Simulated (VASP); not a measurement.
Here is a VASP 6.6.1 calculation.

Contents of INCAR:

```
SYSTEM = GaN
ALGO = Normal
DIPOL = 0.5 0.5 0.647
EDIFF = 1E-6
ENCUT = 520
GGA = PS
GGA_COMPAT = .False.
IDIPOL = 3
ISIF = 2
ISMEAR = 0
LASPH = .True.
LCHARG = .False.
LDIPOL = .True.
LREAL = .False.
LWAVE = .False.
NBANDS = 16
NELM = 120
NELMDL = -8
PREC = Accurate
SIGMA = 0.04
```

The input KPOINTS:

```
k-points
0
Gamma
  12 12 1
  0 0 0
```

POSCAR

```
GaN
1.0
    3.1754228822      0.0000000000      0.0000000000
   -1.5877114411      2.7499968837      0.0000000000
    0.0000000000      0.0000000000     21.3200000000
Ga N
1 1
Direct
    0.3333333333      0.6666666667      0.6461596329
    0.0000000000      0.0000000000      0.6468633213
```

Potentials or basis: VASP PAW PBE potentials, release 64 (Ga_d, N).

Launch:

```bash
$ cat potpaw_PBE.64/Ga_d/POTCAR potpaw_PBE.64/N/POTCAR > POTCAR
$ mpirun -np 1 vasp_std > vasp.out
```

Task: Predict the band gap on the k mesh.

Result: 2.38 eV (least direct gap 2.61 eV).

Task: Predict the largest force.

Result: 0.056 eV/Å.

Forces on the atoms (eV/Å):
```
Ga   0.000  0.000  0.056
N    0.000  0.000 -0.056
```

Caveat: the PAW data sets were made with another functional, which shifts forces and pressure a little.

Run time: the PBEsol single point behind this (2 atoms in its input) took 3.7 min on one MPI rank of Intel Xeon 8259CL. The host was shared with other jobs.
